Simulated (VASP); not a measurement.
Write the native input for VASP 6.6.1 that does the following.

```yaml
Task: single point
Functional: PBE
Potentials_or_basis: VASP PAW PBE potentials, release 64 (In_d, Sb)
Cutoff: 500 eV
k_mesh: 10 × 10 × 10
Occupations: gaussian, width 0.15 eV
Spin: no spin polarisation
Dipole_correction: no
Further_INCAR_settings: ALGO = Normal; EDIFF = 1e-06; NBANDS = 16
```

The structure of InSb lies in POSCAR:

```
InSb
1.0
    0.0330270276      3.2595008043      3.2508773826
    3.3332810962     -0.0147920336      3.2986964438
    3.3051405561      3.2791793254      0.0133485064
In Sb
1 1
Direct
    0.0030202019     -0.0012012424      0.0010943919
    0.7469797981      0.7512012424      0.7489056081
```

This cell differs from its parent crystal: atoms moved at random and the cell strained at random.

These files were run (other wordings do the same):

INCAR

```
SYSTEM = InSb
PREC = Accurate ; ENCUT = 500
EDIFF = 1E-6 ; ISMEAR = 0
SIGMA = 0.15 ; LREAL = .FALSE.
LASPH = .TRUE. ; NELM = 120
ALGO = Normal ; ISIF = 2
LWAVE = .FALSE. ; LCHARG = .FALSE.
GGA = PE ; NBANDS = 16
GGA_COMPAT = .FALSE.
```

KPOINTS

```
regular mesh
0
G
  10 10 10
  0 0 0
```

Potentials or basis: VASP PAW PBE potentials, release 64 (In_d, Sb).

Command:

```bash
$ cat potpaw_PBE.64/In_d/POTCAR potpaw_PBE.64/Sb/POTCAR > POTCAR
$ mpirun -np 1 vasp_std > vasp.out
```

It gave:

- Pressure: 1.3 GPa
- Largest force: 0.339 eV/Å
- Band gap on the k mesh: 0.04 eV

Caveat: the cell differs from its parent crystal (atoms moved at random and the cell strained at random); the smearing spreads over this small gap; semilocal functionals underestimate gaps, and a narrow one can read as zero; spin-orbit coupling is left out, which moves the levels of the heavy elements.

Run time: 11 min on 1 thread of AMD EPYC 9755 128-Core Processor (shared host), peak memory 0.62 GiB.
